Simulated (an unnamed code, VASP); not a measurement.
## Two plane-wave programs on Si2Ni

INCAR

```
SYSTEM = Si2Ni
PREC = Accurate
ENCUT = 690
EDIFF = 1E-7
ISMEAR = -1
SIGMA = 0.05
LREAL = .FALSE.
LASPH = .TRUE.
NELM = 200
ALGO = Normal
ISIF = 3
LWAVE = .FALSE.
LCHARG = .FALSE.
ISPIN = 2
MAGMOM = 1 0 0
LORBIT = 11
LMAXMIX = 4
GGA = B5
ALDAX = 1.0
AGGAX = 1.0
AGGAC = 1.0
ALDAC = 0.0
IBRION = 2
NSW = 60
EDIFFG = -0.01
GGA_COMPAT = .FALSE.
NELMIN = 4
```

Contents of KPOINTS:

```
regular mesh
0
G
  9 9 9
  0 0 0
```

The input POSCAR:

```
Si2Ni
1.0
    0.0000000000      2.7030000000      2.7030000000
    2.7030000000      0.0000000000      2.7030000000
    2.7030000000      2.7030000000      0.0000000000
Ni Si
1 2
Direct
    0.0000000000      0.0000000000      0.0000000000
    0.7500000000      0.7500000000      0.7500000000
    0.2500000000      0.2500000000      0.2500000000
```

input.yaml

```yaml
crystal:
  lattice:
    - [0.0, 2.703, 2.703]
    - [2.703, 0.0, 2.703]
    - [2.703, 2.703, 0.0]
  atoms:
    - { symbol: Ni, position: [0.0, 0.0, 0.0], spin: 1.0 }
    - { symbol: Si, position: [0.75, 0.75, 0.75] }
    - { symbol: Si, position: [0.25, 0.25, 0.25] }
hamiltonian:
  xc: blyp
  pseudopotentials: { kind: paw }
magnetization:
  spin_polarized: true
kpoints:
  mp_grid: { grid: [9, 9, 9] }
scf:
  occupations: { method: fermi_dirac, width: 0.05 }
output:
  forces: true
  stress: true
relax:
  f_tol: 0.01
  max_steps: 40
  cell: { stress_tol: 0.05 }
```

Alike in both runs: task relaxation of cell and atoms; functional BLYP; k mesh 9 × 9 × 9; occupations fermi-dirac, width 0.05 eV; collinear spin.

```csv
,VASP,unnamed code
version,VASP 6.6.1,unnamed code
potentials or method,"VASP PAW PBE potentials, release 64 (Ni_sv_GW, Si)",unnamed-code PAW
plane-wave cutoff (eV),690,420
valence electrons in the cell,26,26
```

The unnamed code gave:

| Property | Result |
| --- | --- |
| net moment per atom (μB) | 0.00 |
| relaxed volume (Å³/atom) | 14.23 |
| relaxed length of the cell vector where the two differ most in proportion (Å) | 3.923 |

Q: Estimate VASP's values.

A: net moment per atom (μB): 0.00; relaxed volume (Å³/atom): 14.21; relaxed length of the cell vector where the two differ most in proportion (Å): 3.921.

VASP's potentials were made for PBE, not for BLYP.

Noted on the unnamed code's run: the plane-wave basis is chosen anew once the cell has moved, so the energies of steps on either side of that aren't comparable.

How long it took:

|  | VASP | unnamed code |
| --- | --- | --- |
| wall time | not given | 10 s |
| run on | 1 core | 2 threads |
| processor | Intel Xeon Platinum 8259CL (Skylake/Cascade Lake) | Intel Xeon 6975P-C (Granite Rapids) |
| launch command | `mpirun -np 1 vasp_std > vasp.out` | `dft run input.yaml --threads 2 --pin off --max-ram 5632MiB --backend cpu --events-out ev --progress --plain --runs-dir out` |

Each run was timed once on a shared host, so it is rough. The unnamed code's time covers its whole relaxation, of 7 steps. The unnamed code was a development build. These times show the scale of the cost.
